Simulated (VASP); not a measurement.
# LaTlS2 (P4/mmm) in VASP: a series of runs

Aim: see how the results for LaTlS2 move with the level of theory and the settings. Levels: PBE, r2SCAN. Tasks: single point.

All numbers are computed with VASP 6.6.1; they aren't measurements. Logs are shortened: lines on timing, memory, paths and dates and some standing lists are left out, and cuts for length are marked.

## (1) The cell of the first run

The structure is tetragonal, space group P4/mmm (No. 123). Conventional cell: a = 4.282 Å, b = 4.282 Å, c = 5.941 Å, α = 90.00°, β = 90.00°, γ = 90.00°. Tl (site symmetry 4/mmm) has 6 S at 2.97 to 3.03 Å within 3.9 Å. S (site symmetry 4/mmm) has 2 Tl at 2.97 Å and 4 La at 3.03 Å within 3.9 Å. S (site symmetry 4/mmm) has 2 La at 2.97 Å and 4 Tl at 3.03 Å within 3.9 Å. La (site symmetry 4/mmm) has 6 S at 2.97 to 3.03 Å within 3.9 Å.

## (2) Single point, PBE

Contents of INCAR:

```
ALGO     = Normal         # electronic algorithm
EDIFF    = 1E-6           # SCF threshold, eV
ENCUT    = 500            # plane-wave cutoff, eV
GGA      = PE             # functional
GGA_COMPAT= F            
ISIF     = 2              # what is computed and relaxed
ISMEAR   = -1             # smearing method
LASPH    = T              # aspherical terms in the spheres
LCHARG   = F              # write CHGCAR
LMAXMIX  = 6              # l up to which the mixer works
LREAL    = F              # projectors in reciprocal space
LWAVE    = F              # write WAVECAR
NBANDS   = 26             # bands
NELM     = 200            # most SCF steps
PREC     = Accurate       # precision mode
SIGMA    = 0.02           # smearing width, eV
```

Contents of KPOINTS:

```
k-points
0
Gamma
  6 6 4
```

Contents of POSCAR:

```
LaTlS2
1.0
    4.2818426401      0.0000000000      0.0000000000
    0.0000000000      4.2818426401      0.0000000000
    0.0000000000      0.0000000000      5.9412961672
Tl S La
1 2 1
Direct
    0.0000000000      0.0000000000      0.0000000000
    0.0000000000      0.0000000000      0.5000000000
    0.5000000000      0.5000000000      0.0000000000
    0.5000000000      0.5000000000      0.5000000000
```

Potentials or basis: VASP PAW PBE potentials, release 64 (Tl_d, S, La).

Launch:

```bash
cat potpaw_PBE.64/Tl_d/POTCAR potpaw_PBE.64/S/POTCAR potpaw_PBE.64/La/POTCAR > POTCAR
mpirun -np 1 vasp_std > vasp.out
```

OUTCAR:

```text
EDIFF = 1E-6
   ENCUT = 500
   GGA = PE
   ISIF = 2
   ISMEAR = -1
   LASPH = T
   LREAL = F
   NELM = 200
   PREC = Accurate

 ion  position               nearest neighbor table
   1  0.000  0.000  0.000-   2 2.97   2 2.97   3 3.03   3 3.03   3 3.03   3 3.03
   2  0.000  0.000  0.500-   1 2.97   1 2.97   4 3.03   4 3.03   4 3.03   4 3.03
   3  0.500  0.500  0.000-   4 2.97   4 2.97   1 3.03   1 3.03   1 3.03   1 3.03
   4  0.500  0.500  0.500-   3 2.97   3 2.97   2 3.03   2 3.03   2 3.03   2 3.03

  LATTYP: Found a simple tetragonal cell.
 ALAT       =     4.2818426401
 C/A-ratio  =     1.3875559348

  Lattice vectors:

 A1 = (   4.2818426401,   0.0000000000,   0.0000000000)
 A2 = (   0.0000000000,   4.2818426401,   0.0000000000)
 A3 = (   0.0000000000,   0.0000000000,   5.9412961672)

Analysis of symmetry for initial positions (statically):
=====================================================================
 Subroutine PRICEL returns:
 Original cell was already a primitive cell.

 Routine SETGRP: Setting up the symmetry group for a
 simple tetragonal supercell.

 Subroutine GETGRP returns: Found 16 space group operations
 (whereof 16 operations were pure point group operations)
 out of a pool of 16 trial point group operations.

The static configuration has the point symmetry D_4h.

Analysis of symmetry for dynamics (positions and initial velocities):
=====================================================================
 Subroutine PRICEL returns:
 Original cell was already a primitive cell.

 Routine SETGRP: Setting up the symmetry group for a
 simple tetragonal supercell.

 Subroutine GETGRP returns: Found 16 space group operations
 (whereof 16 operations were pure point group operations)
 out of a pool of 16 trial point group operations.

The dynamic configuration has the point symmetry D_4h.

 Subroutine INISYM returns: Found 16 space group operations
 (whereof 16 operations are pure point group operations),
 and found     1 'primitive' translations

----------------------------------------------------------------------------------------

                                     Primitive cell

  volume of cell :     108.9288

  direct lattice vectors                    reciprocal lattice vectors
     4.281842640  0.000000000  0.000000000     0.233544314  0.000000000  0.000000000
     0.000000000  4.281842640  0.000000000     0.000000000  0.233544314  0.000000000
     0.000000000  0.000000000  5.941296167     0.000000000  0.000000000  0.168313441

  length of vectors
     4.281842640  4.281842640  5.941296167     0.233544314  0.233544314  0.168313441

  position of ions in fractional coordinates (direct lattice)
     0.000000000  0.000000000  0.000000000
     0.000000000  0.000000000  0.500000000
     0.500000000  0.500000000  0.000000000
     0.500000000  0.500000000  0.500000000

  ion indices of the primitive-cell ions
   primitive index   ion index
                 1           1
                 2           2
                 3           3
                 4           4

----------------------------------------------------------------------------------------

 KPOINTS: k-points

Automatic generation of k-mesh.
 Grid dimensions read from file:
 generate k-points for:    6    6    4

 Generating k-lattice:

  Cartesian coordinates                     Fractional coordinates (reciprocal lattice)
     0.038924052  0.000000000  0.000000000     0.166666667  0.000000000  0.000000000
     0.000000000  0.038924052  0.000000000     0.000000000  0.166666667  0.000000000
     0.000000000  0.000000000  0.042078360     0.000000000  0.000000000  0.250000000

  Length of vectors
     0.038924052  0.038924052  0.042078360

  Shift w.r.t. Gamma in fractional coordinates (k-lattice)
     0.000000000  0.000000000  0.000000000

 Subroutine IBZKPT returns following result:
 ===========================================

 Found     30 irreducible k-points:

 Following reciprocal coordinates:
            Coordinates               Weight
  0.000000  0.000000  0.000000      1.000000
  0.166667  0.000000  0.000000      4.000000
  0.333333  0.000000  0.000000      4.000000
  0.500000  0.000000  0.000000      2.000000
  0.166667  0.166667  0.000000      4.000000
  0.333333  0.166667  0.000000      8.000000
[... 16 lines left out ...]
  0.333333  0.000000  0.500000      4.000000
  0.500000  0.000000  0.500000      2.000000
 [... further k-points ...]
   k-points           NKPTS =     30   k-points in BZ     NKDIM =     30   number of bands    NBANDS=     26
   number of dos      NEDOS =    301   number of ions     NIONS =      4
   total plane-waves  NPLWV =  49152
   dimension x,y,z NGX =    32 NGY =   32 NGZ =   48
   dimension x,y,z NGXF=    64 NGYF=   64 NGZF=   96
   ions per type =               1   2   1
   NGX,Y,Z   is equivalent  to a cutoff of  12.42, 12.42, 13.43 a.u.
   NGXF,Y,Z  is equivalent  to a cutoff of  24.85, 24.85, 26.86 a.u.
 SYSTEM =  unknown system
   PREC   = accura    normal or accurate (medium, high low for compatibility)
   ISTART =      0    job   : 0-new  1-cont  2-samecut
   ICHARG =      2    charge: 1-file 2-atom 10-const
   ISPIN  =      1    spin polarized calculation?
   LNONCOLLINEAR =      F non collinear calculations
   LSORBIT =      F    spin-orbit coupling
   LASPH  =      T    aspherical Exc in radial PAW
   ENCUT  =  500.0 eV  36.75 Ry    6.06 a.u.   7.81  7.81 10.83*2*pi/ulx,y,z
   NELM   =    200;   NELMIN=  2; NELMDL= -5     # of ELM steps
   EDIFF  = 0.1E-05   stopping-criterion for ELM
   LREAL  =      F    real-space projection
   EDIFFG = 0.1E-04   stopping-criterion for IOM
   NSW    =      0    number of steps for IOM
   IBRION =     -1    ionic relax: 0-MD 1-quasi-New 2-CG
   NFREE  =      0    steps in history (QN), initial steepest desc. (CG)
   ISIF   =      2    stress and relaxation
   ISYM   =      2    0-nonsym 1-usesym 2-fastsym
   POTIM  = 0.5000    time-step for ionic-motion
   TEBEG  =    0.0;   TEEND  =   0.0 temperature during run
   PSTRESS=    0.0 pullay stress
   NELECT =      36.0000    total number of electrons
   NUPDOWN=      -1.0000    fix difference up-down
   EMIN   =  10.00;   EMAX   =-10.00  energy-range for DOS
   EFERMI =   0.00;   METHOD = LEGACY
   ISMEAR =    -1;   SIGMA  =   0.02  broadening in eV -4-tet -1-fermi 0-gaus
   EFERMI_NEDOS =   21; number of points for ismear=-14 and -15
   IALGO  =     38    algorithm
   IMIX   =      4    mixing-type and parameters
     AMIX     =   0.40;   BMIX     =  1.00
     AMIX_MAG =   1.60;   BMIX_MAG =  1.00
  volume/ion in A,a.u.               =      27.23       183.77
  Fermi-wavevector in a.u.,A,eV,Ry     =   1.131865  2.138916 17.430687  1.281119
  Thomas-Fermi vector in A             =   2.268565
   LORBIT       =      0    0 simple, 1 ext, 2 COOP (PROOUT), +10 PAW based schemes
   GGA     = PE    functional components
   LHFCALC =     F    Hartree Fock is set to
   AEXX    =    0.0000 exact exchange contribution
   IVDW    =     0    specifies the selected vdW correction
   LEPSILON=     F    determine dielectric tensor
   LRPA    =     F    only Hartree local field effects (RPA)
 non-spin polarized calculation
  energy-cutoff  :      500.00
  volume of cell :      108.93
 maximum number of plane-waves:      2796
 NGX is ok and might be reduce to    32

 number of electron      36.0000005 magnetization

 Free energy of the ion-electron system (eV)
  ---------------------------------------------------
  ext. energy  EPLUGINS =         0.00000000
  ---------------------------------------------------
  free energy    TOTEN  =       -20.65107143 eV

  energy without entropy =      -20.64672048  energy(sigma->0) =      -20.64889596

 E-fermi :   6.1145     XC(G=0):  -9.4762

 val. band max:        6.0943875515   @ k =   0.3333   0.1667   0.5000
 cond. band min:       6.1172387121   @ k =   0.1667   0.0000   0.0000
 fundamental gap:      0.0228511606
 Fermi energy:         6.1144874915

 k-point     1 :       0.0000    0.0000    0.0000
  band No.  band energies     occupation
      1     -27.2920      2.00000
      2     -10.9625      2.00000
      3     -10.9205      2.00000
      4     -10.9205      2.00000
      5      -7.0143      2.00000
      6      -6.3378      2.00000
[... 18 lines left out ...]
     25       7.9279      0.00000
     26       7.9286      0.00000

 k-point     2 :       0.1667    0.0000    0.0000
  band No.  band energies     occupation
      1     -27.2882      2.00000
      2     -11.0402      2.00000
      3     -10.9559      2.00000
      4     -10.9090      2.00000
      5      -6.8439      2.00000
      6      -6.2554      2.00000
[... 18 lines left out ...]
     25       7.7770      0.00000
     26       7.8825      0.00000

 k-point     3 :       0.3333    0.0000    0.0000
  band No.  band energies     occupation
      1     -27.2808      2.00000
      2     -11.2574      2.00000
      3     -10.9428      2.00000
      4     -10.8857      2.00000
      5      -6.5134      2.00000
      6      -6.0719      2.00000
[... 18 lines left out ...]
     25       7.7234      0.00000
     26       8.2313      0.00000

 k-point     4 :       0.5000    0.0000    0.0000
  band No.  band energies     occupation
      1     -27.2770      2.00000
      2     -11.3573      2.00000
      3     -10.9362      2.00000
      4     -10.8740      2.00000
      5      -6.3505      2.00000
      6      -5.9660      2.00000
[... 18 lines left out ...]
     25       7.7132      0.00000
     26       8.2339      0.00000
[... 496 lines left out ...]
      1     -27.2878      2.00000
      2     -11.0557      2.00000
      3     -11.0378      2.00000
      4     -10.9083      2.00000
      5      -6.6588      2.00000
      6      -5.9246      2.00000
[... 18 lines left out ...]
     25       7.6160      0.00000
     26       7.8869      0.00000

 k-point    23 :       0.3333    0.0000    0.5000
  band No.  band energies     occupation
      1     -27.2803      2.00000
      2     -11.2525      2.00000
      3     -11.0371      2.00000
      4     -10.8848      2.00000
      5      -6.3257      2.00000
      6      -5.7152      2.00000
[... 18 lines left out ...]
     25       7.5790      0.00000
     26       8.2287      0.00000

 k-point    24 :       0.5000    0.0000    0.5000
  band No.  band energies     occupation
      1     -27.2766      2.00000
      2     -11.3514      2.00000
      3     -11.0277      2.00000
      4     -10.8729      2.00000
      5      -6.1611      2.00000
      6      -5.5881      2.00000
[... 18 lines left out ...]
     25       7.5895      0.00000
     26       8.3550      0.00000

 [... further k-points ...]
[... 5 lines left out ...]
  --------------------------------------------------------------------------------------
  -------------------------------------------------------------------------------------
  Total        0.0341339      0.0341339      0.1706824      0.0000000     -0.0000000     -0.0000000
  in kB        0.5020576      0.5020576      2.5104801      0.0000000     -0.0000000     -0.0000000
  external PRESSURE =       1.1715317 kB  Pullay stress =       0.0000000 kB

 VOLUME and BASIS-vectors are now :
 -----------------------------------------------------------------------------
  energy-cutoff  :      500.00
  volume of cell :      108.93
      direct lattice vectors                 reciprocal lattice vectors
     4.281842640  0.000000000  0.000000000     0.233544314  0.000000000  0.000000000
     0.000000000  4.281842640  0.000000000     0.000000000  0.233544314  0.000000000
     0.000000000  0.000000000  5.941296167     0.000000000  0.000000000  0.168313441

 POSITION                                       TOTAL-FORCE (eV/Angst)
 -----------------------------------------------------------------------------------
      0.00000      0.00000      0.00000         0.000000      0.000000      0.000000
      0.00000      0.00000      2.97065         0.000000      0.000000      0.000000
      2.14092      2.14092      0.00000         0.000000      0.000000      0.000000
      2.14092      2.14092      2.97065         0.000000      0.000000      0.000000
 -----------------------------------------------------------------------------------
    total drift:                                0.000000     -0.000000     -0.000000

  FREE ENERGIE OF THE ION-ELECTRON SYSTEM (eV)
  ---------------------------------------------------
  free  energy   TOTEN  =       -20.6510714334 eV

  energy  without entropy=      -20.6467204792  energy(sigma->0) =      -20.64889596
```

It took 2.4 min on 1 thread of Intel Xeon (Emerald Rapids), shared host; peak memory 0.28 GiB.

Results:

```
Free energy            : -20.6511 eV
Pressure               : 0.1 GPa
Band gap on the k mesh : zero (bands 18 and 19 overlap by 1.07 eV)
```

Stress tensor (GPa, compression positive):
```
0.05 0.00 0.00
0.00 0.05 0.00
0.00 0.00 0.25
```

Levels at points of the mesh, in eV from the Fermi level:
```csv
k point,band 15,band 16,band 17,band 18,band 19,band 20,band 21,band 22
"(0.00, 0.00, 0.00)",-2.87,-2.11,-2.11,-1.93,-0.50,1.30,1.44,1.56
"(0.50, 0.00, 0.00)",-3.88,-2.05,-1.40,0.44,1.16,1.29,1.36,1.42
"(0.50, 0.50, 0.00)",-3.51,-2.67,-2.67,-1.96,0.55,0.55,1.33,1.33
"(0.00, 0.00, 0.50)",-2.68,-2.47,-2.47,-0.65,-0.47,1.28,1.44,1.44
"(0.50, 0.00, 0.50)",-3.38,-1.74,-1.58,0.58,0.91,1.08,1.17,1.28
"(0.50, 0.50, 0.50)",-3.33,-2.99,-2.99,-0.62,1.33,1.33,1.39,1.39
```

Caveat: spin-orbit coupling is left out, which moves the levels of the heavy elements.

## (3) Single point, PBE

Contents of INCAR:

```
SYSTEM = LaTlS2
PREC = Accurate
ENCUT = 500
EDIFF = 1E-6
ISMEAR = -1
SIGMA = 0.02
LREAL = .False.
LASPH = .True.
NELM = 200
ALGO = Normal
ISIF = 2
LWAVE = .False.
LCHARG = .False.
GGA = PE
NBANDS = 26
GGA_COMPAT = .False.
LMAXMIX = 6
```

Contents of KPOINTS:

```
regular mesh
0
Gamma
  6 6 4
  0 0 0
```

POSCAR is that of step 2.

Potentials or basis: VASP PAW PBE potentials, release 64 (Tl_d, S, La).

Launch:

```bash
cat potpaw_PBE.64/Tl_d/POTCAR potpaw_PBE.64/S/POTCAR potpaw_PBE.64/La/POTCAR > POTCAR
mpirun -np 1 vasp_std > vasp.out
```

It took 2.1 min on 1 thread of Intel Xeon (Emerald Rapids), shared host; peak memory 0.28 GiB.

The run converged. Its results:

```yaml
Free_energy: -20.6511 eV
Pressure: 0.1 GPa
Band_gap_on_the_k_mesh: zero (bands 18 and 19 overlap by 1.07 eV)
```

Stress tensor (GPa, compression positive):
```
0.05 0.00 0.00
0.00 0.05 0.00
0.00 0.00 0.25
```

Levels at points of the mesh, in eV from the Fermi level:
```csv
k point,band 16,band 17,band 18,band 19,band 20,band 21
"(0.00, 0.00, 0.00)",-2.11,-2.11,-1.93,-0.50,1.30,1.44
"(0.50, 0.00, 0.00)",-2.05,-1.40,0.44,1.16,1.29,1.36
"(0.50, 0.50, 0.00)",-2.67,-2.67,-1.96,0.55,0.55,1.33
"(0.00, 0.00, 0.50)",-2.47,-2.47,-0.65,-0.47,1.28,1.44
"(0.50, 0.00, 0.50)",-1.74,-1.58,0.58,0.91,1.08,1.17
"(0.50, 0.50, 0.50)",-2.99,-2.99,-0.62,1.33,1.33,1.39
```

Caveat: spin-orbit coupling is left out, which moves the levels of the heavy elements.

(Continued in part 2 of 2.)

The gap in the log of VASP goes by the Fermi energy; the results here count the filled bands.